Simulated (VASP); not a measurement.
# H18CO10 in VASP: a series of runs

The runs below take H18CO10 through single point, with r2SCAN+D3(BJ).

Everything below comes from runs of VASP 6.6.1. Logs are shortened: lines on timing, memory, paths and dates and some standing lists are left out, and cuts for length are marked.

### Step 1. The cell of the first run

The cell holds a disordered packing, 29 atoms: a = 7.330 Å, b = 7.330 Å, c = 7.330 Å, α = 90.00°, β = 90.00°, γ = 90.00°.

### Step 2. Single point, r2SCAN+D3(BJ)

POSCAR reads:

```
H18CO10
1.0
    7.3304170000      0.0000000000      0.0000000000
    0.0000000000      7.3304170000      0.0000000000
    0.0000000000      0.0000000000      7.3304170000
O H C
10 18 1
Direct
    0.4482828194      0.7359881436      0.3251793179
    1.0892422628      0.6269629681      0.2759733860
    0.0956835061      0.4252145546      0.9133177553
    0.7722480181      0.7796418676      0.0974705805
    0.7919194774      1.0316193472      0.4517614755
    0.5554390698      0.3240606912      0.5666935455
    0.8033922218      0.5699130077      0.7208048328
   -0.0143920871      0.1585721522      0.1477678555
    0.1111396528      0.1047280121      0.6343158923
    0.1906167139     -0.0943875362      0.8586823915
    0.4214494210      0.7993678941      0.4380651196
    0.3263934371      0.6914204199      0.2939123381
    1.0785743840      0.4985528108      0.3110873501
    0.9696037756      0.6654464541      0.2212425296
    0.1437298860      0.5276916716      0.9923173538
    0.0092354910      0.4705871440      0.8229681886
    0.6745591690      0.7894366719      0.1901119677
    0.8256010538      0.8977524744      0.0755891513
    0.8568407500      1.0906337252      0.3500619405
    0.7730119583      0.9081884428      0.4238503758
    0.6231159837      0.2220473951      0.5124265100
    0.5051417948      0.4139873625      0.4829056792
    0.7167532215      0.4751571432      0.6907519722
    0.7524264991      0.6013436889      0.8362689326
    0.0185664745      0.2487034503      0.0540351252
    0.0889853879      0.0824100457      0.1625282709
   -0.0057159095      0.0359188297      0.6177684025
    0.3088364550      0.1542067798      0.7929698952
    0.2115022924      0.0442130373      0.7622622287
```

INCAR.step1 reads:

```
PREC = Accurate
ENCUT = 580
ISMEAR = -1
SIGMA = 0.05
LREAL = False
LASPH = True
NELM = 120
NBANDS = 61
GGA = PE
ALGO = Normal
EDIFF = 1E-5
LWAVE = True
LCHARG = False
GGA_COMPAT = False
```

INCAR.step2 reads:

```
PREC = Accurate
ENCUT = 580
EDIFF = 1E-6
ISMEAR = -1
SIGMA = 0.05
LREAL = False
LASPH = True
NELM = 120
ALGO = Normal
ISIF = 2
LWAVE = False
LCHARG = False
METAGGA = R2SCAN
LMIXTAU = True
IVDW = 12
VDW_S6 = 1.0
VDW_S8 = 0.78981345
VDW_A1 = 0.49484001
VDW_A2 = 5.73083694
NBANDS = 61
ISTART = 1
GGA_COMPAT = False
```

KPOINTS reads:

```
regular mesh
0
Gamma
  1 1 1
```

Potentials or basis: VASP PAW PBE potentials, release 64 (O, H, C).

On the command line:

```
> cat potpaw_PBE.64/O/POTCAR potpaw_PBE.64/H/POTCAR potpaw_PBE.64/C/POTCAR > POTCAR
> cp INCAR.step1 INCAR
> mpirun -np 1 vasp_gam > vasp.out
> cp INCAR.step2 INCAR
> mpirun -np 1 vasp_gam > vasp.out
```

OUTCAR:

```text
PREC = Accurate
   ENCUT = 580
   EDIFF = 1E-6
   ISMEAR = -1
   LREAL = False
   LASPH = True
   NELM = 120
   ISIF = 2
   METAGGA = R2SCAN
   IVDW = 12
   ISTART = 1
 IVDW          = 12

 ion  position               nearest neighbor table
   1  0.448  0.736  0.325-  11 0.97  12 0.98
   2  0.089  0.627  0.276-  13 0.98  14 1.00
   3  0.096  0.425  0.913-  16 0.98  15 1.01
   4  0.772  0.780  0.097-  18 0.96  17 0.99
   5  0.792  0.032  0.452-  20 0.94  19 0.98
   6  0.555  0.324  0.567-  22 0.97  21 0.98
   7  0.803  0.570  0.721-  24 0.95  23 0.97
   8  0.986  0.159  0.148-  26 0.95  25 0.98
   9  0.111  0.105  0.634-  27 1.00  29 1.27
  10  0.191  0.906  0.859-  29 1.25
  11  0.421  0.799  0.438-   1 0.97
  12  0.326  0.691  0.294-   1 0.98
  13  0.079  0.499  0.311-   2 0.98
  14  0.970  0.665  0.221-   2 1.00
  15  0.144  0.528  0.992-   3 1.01
[... 11 lines left out ...]
  27  0.994  0.036  0.618-   9 1.00
  28  0.309  0.154  0.793-  29 1.10
  29  0.212  0.044  0.762-  28 1.10  10 1.25   9 1.27

  LATTYP: Found a simple cubic cell.
 ALAT       =     7.3304170000

  Lattice vectors:

 A1 = (   7.3304170000,   0.0000000000,   0.0000000000)
 A2 = (   0.0000000000,   7.3304170000,   0.0000000000)
 A3 = (   0.0000000000,   0.0000000000,   7.3304170000)

Analysis of symmetry for initial positions (statically):
=====================================================================
 Subroutine PRICEL returns:
 Original cell was already a primitive cell.

 Routine SETGRP: Setting up the symmetry group for a
 simple cubic supercell.

 Subroutine GETGRP returns: Found  1 space group operations
 (whereof  1 operations were pure point group operations)
 out of a pool of 48 trial point group operations.

The static configuration has the point symmetry C_1 .

Analysis of symmetry for dynamics (positions and initial velocities):
=====================================================================
 Subroutine PRICEL returns:
 Original cell was already a primitive cell.

 Routine SETGRP: Setting up the symmetry group for a
 simple cubic supercell.

 Subroutine GETGRP returns: Found  1 space group operations
 (whereof  1 operations were pure point group operations)
 out of a pool of 48 trial point group operations.

The dynamic configuration has the point symmetry C_1 .

 Subroutine INISYM returns: Found  1 space group operations
 (whereof  1 operations are pure point group operations),
 and found     1 'primitive' translations

----------------------------------------------------------------------------------------

                                     Primitive cell

  volume of cell :     393.9001

  direct lattice vectors                    reciprocal lattice vectors
     7.330417000  0.000000000  0.000000000     0.136417887  0.000000000  0.000000000
     0.000000000  7.330417000  0.000000000     0.000000000  0.136417887  0.000000000
     0.000000000  0.000000000  7.330417000     0.000000000  0.000000000  0.136417887

  length of vectors
     7.330417000  7.330417000  7.330417000     0.136417887  0.136417887  0.136417887

  position of ions in fractional coordinates (direct lattice)
     0.448282819  0.735988144  0.325179318
     0.089242263  0.626962968  0.275973386
     0.095683506  0.425214555  0.913317755
     0.772248018  0.779641868  0.097470581
     0.791919477  0.031619347  0.451761475
     0.555439070  0.324060691  0.566693546
[... 21 lines left out ...]
     0.308836455  0.154206780  0.792969895
     0.211502292  0.044213037  0.762262229

  ion indices of the primitive-cell ions
   primitive index   ion index
                 1           1
                 2           2
                 3           3
                 4           4
                 5           5
                 6           6
[... 21 lines left out ...]
                28          28
                29          29

----------------------------------------------------------------------------------------

 KPOINTS: regular mesh

Automatic generation of k-mesh.
 Grid dimensions read from file:
 generate k-points for:    1    1    1

 Generating k-lattice:

  Cartesian coordinates                     Fractional coordinates (reciprocal lattice)
     0.136417887  0.000000000  0.000000000     1.000000000  0.000000000  0.000000000
     0.000000000  0.136417887  0.000000000     0.000000000  1.000000000  0.000000000
     0.000000000  0.000000000  0.136417887     0.000000000  0.000000000  1.000000000

  Length of vectors
     0.136417887  0.136417887  0.136417887

  Shift w.r.t. Gamma in fractional coordinates (k-lattice)
     0.000000000  0.000000000  0.000000000

 Subroutine IBZKPT returns following result:
 ===========================================

 Found      1 irreducible k-points:

 Following reciprocal coordinates:
            Coordinates               Weight
  0.000000  0.000000  0.000000      1.000000
   k-points           NKPTS =      1   k-points in BZ     NKDIM =      1   number of bands    NBANDS=     61
   number of dos      NEDOS =    301   number of ions     NIONS =     29
   total plane-waves  NPLWV = 216000
   dimension x,y,z NGX =    60 NGY =   60 NGZ =   60
   dimension x,y,z NGXF=   120 NGYF=  120 NGZF=  120
   ions per type =              10  18   1
   NGX,Y,Z   is equivalent  to a cutoff of  13.61, 13.61, 13.61 a.u.
   NGXF,Y,Z  is equivalent  to a cutoff of  27.21, 27.21, 27.21 a.u.
 SYSTEM =  unknown system
   PREC   = accura    normal or accurate (medium, high low for compatibility)
   ISTART =      1    job   : 0-new  1-cont  2-samecut
   ICHARG =      0    charge: 1-file 2-atom 10-const
   ISPIN  =      1    spin polarized calculation?
   LNONCOLLINEAR =      F non collinear calculations
   LSORBIT =      F    spin-orbit coupling
   LASPH  =      T    aspherical Exc in radial PAW
   ENCUT  =  580.0 eV  42.63 Ry    6.53 a.u.  14.39 14.39 14.39*2*pi/ulx,y,z
   NELM   =    120;   NELMIN=  2; NELMDL=  0     # of ELM steps
   EDIFF  = 0.1E-05   stopping-criterion for ELM
   LREAL  =      F    real-space projection
   EDIFFG = 0.1E-04   stopping-criterion for IOM
   NSW    =      0    number of steps for IOM
   IBRION =     -1    ionic relax: 0-MD 1-quasi-New 2-CG
   NFREE  =      0    steps in history (QN), initial steepest desc. (CG)
   ISIF   =      2    stress and relaxation
   ISYM   =      2    0-nonsym 1-usesym 2-fastsym
   POTIM  = 0.5000    time-step for ionic-motion
   TEBEG  =    0.0;   TEEND  =   0.0 temperature during run
   PSTRESS=    0.0 pullay stress
   NELECT =      82.0000    total number of electrons
   NUPDOWN=      -1.0000    fix difference up-down
   EMIN   =  10.00;   EMAX   =-10.00  energy-range for DOS
   EFERMI =   0.00;   METHOD = LEGACY
   ISMEAR =    -1;   SIGMA  =   0.05  broadening in eV -4-tet -1-fermi 0-gaus
   EFERMI_NEDOS =   21; number of points for ismear=-14 and -15
   IALGO  =     38    algorithm
   IMIX   =      4    mixing-type and parameters
     AMIX     =   0.40;   BMIX     =  1.00
     AMIX_MAG =   1.60;   BMIX_MAG =  1.00
  volume/ion in A,a.u.               =      13.58        91.66
  Fermi-wavevector in a.u.,A,eV,Ry     =   0.970251  1.833509 12.808348  0.941387
  Thomas-Fermi vector in A             =   2.100371
   LORBIT       =      0    0 simple, 1 ext, 2 COOP (PROOUT), +10 PAW based schemes
   METAGGA = R2SCAN    functional components
   LHFCALC =     F    Hartree Fock is set to
   AEXX    =    0.0000 exact exchange contribution
   IVDW    =    12    specifies the selected vdW correction
   LEPSILON=     F    determine dielectric tensor
   LRPA    =     F    only Hartree local field effects (RPA)
 non-spin polarized calculation
  energy-cutoff  :      580.00
  volume of cell :      393.90
 maximum number of plane-waves:      6267
 NGX is ok and might be reduce to    60

 number of electron      81.9999999 magnetization

 Free energy of the ion-electron system (eV)
  ---------------------------------------------------
  ext. energy  EPLUGINS =         0.00000000
  ---------------------------------------------------
  free energy    TOTEN  =      -158.43243677 eV

  energy without entropy =     -158.43243677  energy(sigma->0) =     -158.43243677

 E-fermi :  -2.9643     XC(G=0):  -5.9238

 val. band max:       -4.1583986099   @ k =   0.0000   0.0000   0.0000
 cond. band min:       0.6167571827   @ k =   0.0000   0.0000   0.0000
 fundamental gap:      4.7751557926
 Fermi energy:        -2.9642514349

 k-point     1 :       0.0000    0.0000    0.0000
  band No.  band energies     occupation
      1     -27.1054      2.00000
      2     -25.1048      2.00000
      3     -24.6379      2.00000
      4     -24.5354      2.00000
      5     -24.3532      2.00000
      6     -24.2318      2.00000
[... 45 lines left out ...]
     52       5.3822      0.00000
     53       5.5164      0.00000
 [bands above 53 left out]

------------------------ aborting loop because EDIFF is reached ----------------------------------------

 Edisp (eV)   -0.38543

 E8    (eV) :    -0.0567

  FORCE on cell =-STRESS in cart. coord.  units (eV):
  Direction    XX          YY          ZZ          XY          YZ          ZX
  --------------------------------------------------------------------------------------
  -------------------------------------------------------------------------------------
  Total      -2.24550    -4.95423    -1.14049    -0.63529     2.37303     2.30762
  in kB      -9.13350   -20.15120    -4.63891    -2.58404     9.65223     9.38616
  external pressure =      -11.31 kB  Pullay stress =        0.00 kB

 VOLUME and BASIS-vectors are now :
 -----------------------------------------------------------------------------
  energy-cutoff  :      580.00
  volume of cell :      393.90
      direct lattice vectors                 reciprocal lattice vectors
     7.330417000  0.000000000  0.000000000     0.136417887  0.000000000  0.000000000
     0.000000000  7.330417000  0.000000000     0.000000000  0.136417887  0.000000000
     0.000000000  0.000000000  7.330417000     0.000000000  0.000000000  0.136417887

 POSITION                                       TOTAL-FORCE (eV/Angst)
 -----------------------------------------------------------------------------------
      3.28610      5.39510      2.38370        -0.097347      0.034298      0.547930
      0.65418      4.59590      2.02300        -0.678516     -0.374368     -0.275369
      0.70140      3.11700      6.69500         1.032015      0.531595      1.442710
      5.66090      5.71510      0.71450        -0.173485     -0.630651      0.773766
      5.80510      0.23178      3.31160         0.336966      1.824503      0.556019
      4.07160      2.37550      4.15410        -0.027307      0.104605      0.533096
[... 21 lines left out ...]
      2.26390      1.13040      5.81280         0.670188     -0.481900      0.022443
      1.55040      0.32410      5.58770         1.209518     -0.990838      3.776160
 -----------------------------------------------------------------------------------
    total drift:                               -0.001043     -0.000548      0.000398

  FREE ENERGIE OF THE ION-ELECTRON SYSTEM (eV)
  ---------------------------------------------------
  free  energy   TOTEN  =      -158.8178676039 eV

  energy  without entropy=     -158.8178676038  energy(sigma->0) =     -158.81786760
```

Wall time 2.7 min (1 thread of Intel Xeon Platinum 8375C at 2.90GHz (Ice Lake), shared host); peak memory 0.54 GiB.

Results:

| Property | Result |
| --- | --- |
| Free energy | -158.8179 eV |
| Pressure | -1.1 GPa |
| Largest force | 4.087 eV/Å |
| Dispersion energy per atom | -0.013 eV |

Forces in eV/Å, atoms in the order of the input:
```
O   -0.097  0.034  0.548
O   -0.679 -0.374 -0.275
O    1.032  0.532  1.443
O   -0.173 -0.631  0.774
O    0.337  1.825  0.556
O   -0.027  0.105  0.533
O    0.114 -0.178 -0.049
O   -0.929  0.108  0.342
O   -2.541 -0.002 -2.159
O    0.078  1.321 -1.430
H    0.303  0.006 -0.051
H   -0.057  0.063 -0.411
H   -0.249  0.665 -0.154
H    0.864 -0.340  0.266
H   -1.007 -1.156 -1.381
H   -0.155  0.555  0.061
H    0.163  0.049 -0.850
H   -0.075  0.399  0.012
H   -0.138 -0.274 -0.088
H   -0.149 -1.424 -0.381
H   -0.379  0.574 -0.353
H    0.493 -0.714 -0.168
H   -0.229 -0.689 -1.014
H    0.140  0.964  1.014
H    0.061  0.422 -0.219
H    0.890 -0.569 -0.088
H    0.530  0.204 -0.277
H    0.670 -0.482  0.022
C    1.210 -0.991  3.776
```

Caveat: the k points lie up to 0.86 Å⁻¹ apart, too coarse for converged energies, forces and pressures; the PAW data sets were made with another functional, which shifts forces and pressure a little.

### Step 3. Single point, r2SCAN+D3(BJ)

POSCAR reads:

```
H18CO10
1.0
    7.3304170000      0.0000000000      0.0000000000
    0.0000000000      7.3304170000      0.0000000000
    0.0000000000      0.0000000000      7.3304170000
O H C
10 18 1
Direct
    0.4467549390      0.7381844716      0.3198590203
    1.0888057255      0.6265264309      0.2737634162
    0.0993122219      0.4240686444      0.9168236950
    0.7726299882      0.7747853908      0.1012220724
    0.7933927906      1.0358346599      0.4522252963
    0.5512783243      0.3250292582      0.5680850080
    0.8017279235      0.5723139625      0.7243244143
   -0.0216904441      0.1596089281      0.1458716469
    0.1146046671      0.1019860125      0.6323651165
    0.1875473114     -0.0953833868      0.8553537950
    0.4080941098      0.8145375631      0.4182299588
    0.3311407796      0.6899607485      0.2768737440
    1.1008241414      0.4996714375      0.3079224552
    0.9632739856      0.6557607841      0.2241345888
    0.1256817995      0.5223304486      0.9939680103
    0.0228772797      0.4861251413      0.8216995022
    0.6925117630      0.7877178065      0.2034399953
    0.8330631122      0.8919274306      0.0860933287
    0.8559949591      1.0892149792      0.3460921800
    0.7851531502      0.9034547421      0.4418302533
    0.6190370889      0.2343386468      0.4951832890
    0.5078155854      0.4332768518      0.4883896782
    0.7259068618      0.4669038610      0.6842311972
    0.7646495418      0.6012345546      0.8482327813
    0.0141328931      0.2479395101      0.0442539626
    0.0885079253      0.0889171789      0.1750514330
    0.0016370146      0.0396021127      0.6182458651
    0.3057261272      0.1454214678      0.8043880723
    0.2097834271      0.0391246501      0.7638992434
```

INCAR.step1 reads:

```
SYSTEM = H18CO10
PREC = Accurate
ENCUT = 580
ISMEAR = -1
SIGMA = 0.05
LREAL = .False.
LASPH = .True.
NELM = 120
NBANDS = 61
GGA = PE
ALGO = Normal
EDIFF = 1E-5
LWAVE = .True.
LCHARG = .False.
GGA_COMPAT = .False.
```

INCAR.step2 reads:

```
SYSTEM = H18CO10
PREC = Accurate
ENCUT = 580
EDIFF = 1E-6
ISMEAR = -1
SIGMA = 0.05
LREAL = .False.
LASPH = .True.
NELM = 120
ALGO = Normal
ISIF = 2
LWAVE = .False.
LCHARG = .False.
METAGGA = R2SCAN
LMIXTAU = .True.
IVDW = 12
VDW_S6 = 1.0
VDW_S8 = 0.78981345
VDW_A1 = 0.49484001
VDW_A2 = 5.73083694
NBANDS = 61
ISTART = 1
GGA_COMPAT = .False.
```

KPOINTS reads:

```
regular mesh
0
Gamma
  1 1 1
  0 0 0
```

Potentials or basis: VASP PAW PBE potentials, release 64 (O, H, C).

On the command line:

```
> cat potpaw_PBE.64/O/POTCAR potpaw_PBE.64/H/POTCAR potpaw_PBE.64/C/POTCAR > POTCAR
> cp INCAR.step1 INCAR
> mpirun -np 1 vasp_gam > vasp.out
> cp INCAR.step2 INCAR
> mpirun -np 1 vasp_gam > vasp.out
```

Run time: 2.6 min. Hardware: 1 thread of Intel Xeon Platinum 8375C at 2.90GHz (Ice Lake), shared host; peak memory 0.54 GiB.

The run converged. Its results:

- Free energy: -158.5804 eV
- Pressure: -0.9 GPa
- Largest force: 3.357 eV/Å
- Dispersion energy per atom: -0.013 eV

Forces on the atoms (eV/Å):
```
O    0.388 -0.281  0.039
O   -0.642  0.350 -0.451
O   -0.967 -0.725 -1.745
O    1.091 -0.156 -0.225
O   -0.057 -0.126  0.241
O   -0.453  1.742 -1.355
O   -0.090 -0.552 -0.039
O    0.805 -0.133 -0.307
O   -0.611  1.132 -1.967
O   -0.553 -1.422  0.157
H    0.027  0.329  0.471
H   -0.244  0.058 -0.324
H   -0.656  0.103 -0.029
H    1.189 -0.548  0.323
H    0.605  1.337  1.367
H    0.188 -0.778  0.415
H   -1.062 -0.006  0.188
H   -0.075  0.019 -0.143
H   -0.121 -0.381 -0.075
H    0.115  0.575 -0.109
H   -0.416  0.562  0.168
H    1.017 -2.275  1.210
H    0.198  0.608  0.246
H   -0.135  0.105 -0.189
H   -0.193 -0.401  0.824
H   -0.522  0.505 -0.464
H   -1.396 -0.795 -0.637
H    0.834 -0.038 -0.201
C    1.737  1.193  2.613
```

Stress tensor (GPa, compression positive):
```
-0.29  1.14  0.31
 1.14 -2.19  1.43
 0.31  1.43 -0.07
```

Levels at points of the mesh, in eV from the Fermi level:
| k point | band 37 | band 38 | band 39 | band 40 | band 41 | band 42 | band 43 | band 44 | band 45 | band 46 |
| --- | --- | --- | --- | --- | --- | --- | --- | --- | --- | --- |
| (0.00, 0.00, 0.00) | -2.49 | -2.33 | -2.29 | -1.86 | -1.29 | 3.50 | 4.67 | 6.10 | 6.29 | 6.48 |

Caveat: the k points lie up to 0.86 Å⁻¹ apart, too coarse for converged energies, forces and pressures; the PAW data sets were made with another functional, which shifts forces and pressure a little.

[end of part 1 of 2]
